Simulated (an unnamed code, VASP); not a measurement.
# One calculation of KCl, two programs

```
K Cl
1.0
     0.00000   -3.18978   -3.18978
    -3.18978    0.00000   -3.18978
     3.18978    3.18978   -6.37957
K Cl
2 2
Cartesian
  -0.1289 0.0626 -0.0289
  0.1289 -0.1375 -6.3507
  0.0000 0.0413 -9.5694
  0.0000 0.0413 -3.1898
```

Change from the starting cell: mode 4 frozen in at -0.166 Å and mode 9 at -0.041 Å (largest displacements).

Alike in both runs: task single point; functional PBE; k mesh 6 × 6 × 6; occupations gaussian, width 0.05 eV; no spin polarisation.

|  | VASP | unnamed code |
| --- | --- | --- |
| version | VASP 6.6.1 | unnamed code |
| potentials or method | VASP PAW PBE potentials, release 64 (K_sv, Cl) | scalar-relativistic, plane waves, PAW |
| plane-wave cutoff (eV) | 520 | 420 |
| valence electrons in the cell | 32 | 32 |

The unnamed code gave:

| Property | Result |
| --- | --- |
| gap on the k mesh at the Fermi level (eV) | 5.05 |
| least direct gap on the mesh (eV) | 5.05 |
| pressure (GPa) | 0.2 |
| traceless stress, the component that is largest in VASP (GPa) | -0.21 |
| rms of the force components (eV/Å) | 0.102 |

Task: What did VASP give for the same quantities?

Result: gap on the k mesh at the Fermi level (eV): 5.05; least direct gap on the mesh (eV): 5.05; pressure (GPa): 0.2; traceless stress, the component that is largest in VASP (GPa): -0.21; rms of the force components (eV/Å): 0.104.

Atom by atom the forces differ by 0.002 eV/Å (rms over components). With one functional, cell and mesh, what is left measures potentials, basis and numerics.

How long it took:

|  | VASP | unnamed code |
| --- | --- | --- |
| wall time | not given | 59 s |
| run on | 1 core | 1 thread |
| processor | AMD EPYC 9R45 (Zen 5) | Arm Neoverse N1 |
| launch command | `mpirun -np 1 vasp_std > vasp.out` | `dft run input.yaml --threads 1 --pin off --max-ram 2048MiB --backend cpu --events-out ev --progress --plain --runs-dir out` |

Each time is that of a single run on a host shared with other jobs, which can slow it. A run may also have computed things that aren't shown. The unnamed code was a development build. These times show the scale of the cost.
